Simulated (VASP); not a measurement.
Wanted: the native input for a VASP 6.6.1 run.

```
Task                   : relaxation of cell and atoms
Functional             : PBE
Potentials or basis    : VASP PAW PBE potentials, release 64 (Al, Co)
Cutoff                 : 600 eV
k mesh                 : 5 × 4 × 4
Occupations            : gaussian, width 0.1 eV
Spin                   : no spin polarisation
Dipole correction      : no
Further INCAR settings : ALGO = Normal; EDIFF = 1e-07; ISYM = 0; IBRION = 2; EDIFFG = -0.04; NSW = 45; ISIF = 3
```

The structure of Al7Co8 lies in POSCAR:

```
Al7Co8
1.0
   -0.0003652104      0.0006620054     -5.6631252436
    5.6409063323      0.0073228699     -2.8311974114
   -0.0071744723     -5.6406837974     -2.8309006163
Al Co
7 8
Direct
    0.5005031190      0.4987591116      0.4998143798
    0.9980287235      0.5022429381      0.4992325634
    0.2493272940      0.5005074106      0.9994698096
    0.7492750673      0.5005297108      0.9994640992
    0.7491130921      0.0005112192      0.4994990861
    0.5005210663      0.0007822407      0.9977425615
    0.9980598552      0.0001962034      0.0012273798
    0.4925534737      0.2473721542      0.2535901290
    0.0061822044      0.2461334461      0.2528593624
    0.2466343711      0.2459744238      0.7450290066
    0.7605712233      0.2459523054      0.7449476105
    0.2516687586      0.7551848406      0.2542179483
    0.7381744602      0.7548288515      0.2538357985
    0.4923842440      0.7547720288      0.7462658656
    0.0061015178      0.7538251782      0.7451890344
```

This cell differs from its parent crystal: atoms taken out.

These files were run (other wordings do the same):

INCAR

```
SYSTEM = Al7Co8
PREC = Accurate
ENCUT = 600
EDIFF = 1E-7
ISMEAR = 0
SIGMA = 0.1
LREAL = .FALSE.
LASPH = .TRUE.
NELM = 120
ALGO = Normal
ISIF = 3
LWAVE = .FALSE.
LCHARG = .FALSE.
GGA = PE
IBRION = 2
NSW = 45
EDIFFG = -0.04
ISYM = 0
GGA_COMPAT = .FALSE.
NELMIN = 4
```

KPOINTS

```
regular mesh
0
G
  5 4 4
  0 0 0
```

Potentials or basis: VASP PAW PBE potentials, release 64 (Al, Co).

Run with:

```bash
$ cat potpaw_PBE.64/Al/POTCAR potpaw_PBE.64/Co/POTCAR > POTCAR
$ mpirun -np 1 vasp_std > vasp.out
```

Results of the run:

```json
{
 "Relaxed volume": "11.98 Å³/atom",
 "Relaxed cell": "a = 5.655 Å, b = 6.306 Å, c = 6.306 Å, α = 78.44°, β = 63.37°, γ = 63.37°",
 "Space group after relaxing (to 0.1 Å)": "I4/mmm (No. 139)",
 "Energy gained by relaxing": "0.1 meV/atom",
 "Ionic steps": "2",
 "Pressure after relaxing": "0.2 GPa",
 "Largest force after relaxing": "0.038 eV/Å",
 "Band gap on the k mesh": "zero (an odd number of electrons rules out a gap without spin polarisation)"
}
```

Caveat: the cell differs from its parent crystal (atoms taken out); the run has no spin polarisation.

It took 39 min on 1 thread of Oxide Virtual Turin-like Processor (shared host), peak memory 0.56 GiB.
